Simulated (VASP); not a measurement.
**GaSb: single point with r2SCAN**

Crystal: GaSb.

```
CELL_PARAMETERS angstrom
0.00000 3.05900 3.05900
3.05900 0.00000 3.05900
3.05900 3.05900 0.00000
ATOMIC_POSITIONS crystal
Ga 0.00000 0.00000 0.00000
Sb 0.25000 0.25000 0.28000
```

```yaml
Program: VASP 6.6.1
Task: single point
Functional: r2SCAN
Potentials_or_basis: VASP PAW PBE potentials, release 64 (Ga_d, Sb)
Cutoff: 550 eV
k_mesh: 4 × 4 × 4
Occupations: gaussian, width 0.01 eV
Spin: no spin polarisation
```

```yaml
Pressure: 1.1 GPa
Largest_force: 1.122 eV/Å
Band_gap_on_the_k_mesh: 0.06 eV (least direct gap 0.09 eV)
```

Forces on the atoms (eV/Å):
```
Ga   0.780  0.780 -0.201
Sb  -0.780 -0.780  0.201
```

Stress tensor (GPa, compression positive):
```
 1.05  0.61 -1.68
 0.61  1.05 -1.68
-1.68 -1.68  1.24
```

Levels at points of the mesh, in eV from the valence-band top:
| k point | band 6 | band 7 | band 8 | band 9 | band 10 | band 11 | band 12 | band 13 |
| --- | --- | --- | --- | --- | --- | --- | --- | --- |
| (0.00, 0.00, 0.00) | -12.31 | -0.79 | -0.36 | 0.00 | 0.09 | 2.33 | 2.56 | 2.93 |
| (0.50, 0.00, 0.00) | -10.60 | -6.96 | -1.89 | -1.27 | 0.30 | 3.18 | 4.07 | 6.51 |
| (0.00, 0.00, 0.50) | -10.44 | -7.36 | -1.73 | -1.38 | 0.54 | 3.49 | 3.99 | 6.64 |
| (0.50, 0.50, 0.50) | -10.72 | -6.57 | -1.82 | -1.44 | 0.06 | 3.25 | 3.78 | 6.39 |
| (0.50, 0.50, 0.00) | -9.70 | -7.47 | -3.08 | -3.02 | 0.72 | 1.06 | 8.87 | 8.93 |
| (0.00, 0.50, 0.50) | -9.72 | -7.42 | -3.17 | -2.97 | 0.62 | 1.18 | 8.74 | 9.05 |

Run time: 85 s on 1 thread of AMD EPYC 7R13 Processor (Zen 3), on a shared host, peak memory 0.19 GiB.

Caveat: the k points lie up to 0.44 Å⁻¹ apart; semilocal functionals underestimate gaps, and a narrow one can read as zero; the PAW data sets were made with another functional, which shifts forces and pressure a little; spin-orbit coupling is left out, which moves the levels of the heavy elements. A k mesh can miss the band edges.
